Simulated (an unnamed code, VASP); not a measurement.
CaF2 in VASP and in the unnamed code

```
Ca F
1.0
     3.74957    0.00000    0.00000
     0.00000    3.74957    0.00000
     0.00000    0.00000    3.02289
Ca F
1 2
Direct
  0.00000 0.00000 0.50000
  0.50000 0.00000 0.00000
  0.00000 0.50000 0.00000
```

Alike in both runs: functional revPBE; k mesh 7 × 7 × 9; occupations fermi-dirac, width 0.05 eV; no spin polarisation.

```csv
,VASP,unnamed code
version,VASP 6.6.1,unnamed code
potentials or method,"VASP PAW PBE potentials, release 64 (Ca_sv, F)",unnamed-code PAW
plane-wave cutoff (eV),600,420
valence electrons in the cell,24,24
task,single point,band structure
```

|  | VASP | unnamed code | unnamed code less VASP |
| --- | --- | --- | --- |
| gap on the k mesh at the Fermi level (eV) | 5.34 | 5.35 | +0.009 |
| least direct gap on the mesh (eV) | 5.87 | 5.88 | +0.008 |
| pressure (GPa) | 2.9 | 2.8 | -0.10 |
| traceless stress, the component that is largest in VASP (GPa) | 0.07 | -0.05 | -0.118 |

VASP's potentials were made for PBE, not for revPBE. The functional is the same, so the differences come from potentials, cutoffs and numerics.

Noted on the unnamed code's run: the k mesh misses the band edges, so the gap on the mesh is wider than the one along the path.

Time and hardware:

|  | VASP | unnamed code |
| --- | --- | --- |
| wall time | not given | 7 s |
| run on | 1 core | 2 threads |
| processor | Intel Xeon 8259CL | AMD EPYC (Zen 3) |
| launch command | `mpirun -np 1 vasp_std > vasp.out` | `dft run input.yaml --threads 2 --pin off --max-ram 5632MiB --backend cpu --events-out ev --progress --plain --runs-dir out` |

Each time is that of a single run on a host shared with other jobs, which can slow it. A time includes anything else that the run computed. The unnamed code was a development build.
